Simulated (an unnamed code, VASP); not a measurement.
## CuO: VASP beside the unnamed code

```xyz
2
Lattice="0.0000 2.4098 2.4098 2.4098 0.0000 2.4098 2.4098 2.4098 0.0000" Properties=species:S:1:pos:R:3 pbc="T T T"
Cu    0.0000    0.0000    0.0000
O     3.6147    3.6147    3.6147
```

Alike in both runs: task single point; functional PBE; k mesh 6 × 6 × 6; occupations gaussian, width 0.1 eV; collinear spin.

|  | VASP | unnamed code |
| --- | --- | --- |
| version | VASP 6.6.1 | unnamed code |
| potentials or method | VASP PAW PBE potentials, release 64 (Cu, O), cutoff 600 eV | scalar-relativistic, plane waves, PAW |
| valence electrons in the cell | 17 | 25 |

|  | VASP | unnamed code | unnamed code less VASP |
| --- | --- | --- | --- |
| gap on the k mesh at the Fermi level (eV) | none | none | - |
| pressure (GPa) | -16.0 | -16.3 | -0.25 |
| net moment per atom (μB) | 0.35 | 0.35 | +0.003 |
| size of the moment on the site where the two differ most (μB) | 0.25 | 0.27 | +0.016 |

Site moments also hang on the region over which each program counts them. A gap of «none» marks a metal or a gap that the smearing closes. With one functional, cell and mesh, what is left measures potentials, basis and numerics. VASP's potentials hold 17 valence electrons a cell and the unnamed code's 25, so a difference there can come from the potentials and not from the codes.

The k mesh is coarse, so the values compare programs but aren't converged.
